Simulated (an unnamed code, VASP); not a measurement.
## BN: VASP beside the unnamed code

File POSCAR:

```
BN
1.0
    2.5039917043      0.0000000000      0.0000000000
   -1.2519958522      2.1685204268      0.0000000000
    0.0000000000      0.0000000000      6.6612000000
B N
2 2
Direct
    0.3801035692      0.7009048556      0.2500000000
    0.6198964308      0.2990951444      0.7500000000
    0.2866307004      0.6324779665      0.7500000000
    0.7133692996      0.3675220335      0.2500000000
```

Contents of INCAR.step1:

```
PREC = Accurate
ENCUT = 520
ISMEAR = 0
SIGMA = 0.05
LREAL = F
LASPH = T
NELM = 80
NBANDS = 16
GGA = PE
ALGO = Normal
EDIFF = 1E-4
LWAVE = T
LCHARG = F
```

File INCAR.step2:

```
PREC = Accurate
ENCUT = 520
EDIFF = 1E-7
ISMEAR = 0
SIGMA = 0.05
LREAL = F
LASPH = T
NELM = 80
ALGO = Normal
ISIF = 2
LWAVE = F
LCHARG = T
METAGGA = R2SCAN
LMIXTAU = T
LELF = T
LVHAR = T
NBANDS = 16
ISTART = 1
```

KPOINTS

```
regular mesh
0
Gamma
  12 12 4
```

Input for the unnamed code:

```yaml
crystal:
  lattice:
    - [2.5039917043, 0.0, 0.0]
    - [-1.2519958522, 2.1685204268, 0.0]
    - [0.0, 0.0, 6.6612]
  atoms:
    - { symbol: B, position: [0.3801035692, 0.7009048556, 0.25] }
    - { symbol: B, position: [0.6198964308, 0.2990951444, 0.75] }
    - { symbol: "N", position: [0.2866307004, 0.6324779665, 0.75] }
    - { symbol: "N", position: [0.7133692996, 0.3675220335, 0.25] }
basis:
  ecutwfc: 500
kpoints:
  mp_grid: { grid: [12, 12, 4] }
hamiltonian:
  xc: r2scan
scf:
  occupations: { method: gaussian, width: 0.05 }
output:
  forces: true
  stress: true
  eigenvalues: true
  write_density: true
  write_potential: true
  elf: true
  volumetric_format: npy
```

Change from the starting cell: mode 4 (47.7 1/cm) frozen in, largest displacement +0.105 Å.

Alike in both runs: task single point; functional r2SCAN; k mesh 12 × 12 × 4; occupations gaussian, width 0.05 eV; no spin polarisation.

|  | VASP | unnamed code |
| --- | --- | --- |
| version | VASP 6.6.1 | unnamed code |
| potentials or method | VASP PAW PBE potentials, release 64 (B, N) | scalar-relativistic, plane waves, PAW |
| plane-wave cutoff (eV) | 520 | 500 |
| valence electrons in the cell | 16 | 16 |

VASP gave:

| Item | Value |
| --- | --- |
| gap on the k mesh at the Fermi level (eV) | 4.55 |
| least direct gap on the mesh (eV) | 4.96 |
| pressure (GPa) | -0.2 |
| traceless stress, the component that is largest in VASP (GPa) | 0.89 |
| rms of the force components (eV/Å) | 0.008 |

Task: Which values does the unnamed code return?

Result: gap on the k mesh at the Fermi level (eV): 4.51; least direct gap on the mesh (eV): 4.93; pressure (GPa): -0.6; traceless stress, the component that is largest in VASP (GPa): 1.56; rms of the force components (eV/Å): 0.007.

VASP's potentials were made for PBE, not for r2SCAN. Atom by atom the forces differ by 0.000 eV/Å (rms over components).

Cost of the runs:

- unnamed code: 4.8 s of wall time on 2 threads of a virtual AMD Turin (Zen 5), started by `dft run input.yaml --threads 2 --pin off --max-ram 5120MiB --backend cpu --events-out ev --progress --plain --runs-dir out`.

Each time is that of a single run on a shared host, so it is rough. A time includes anything else that the run computed. The unnamed code was a development build.
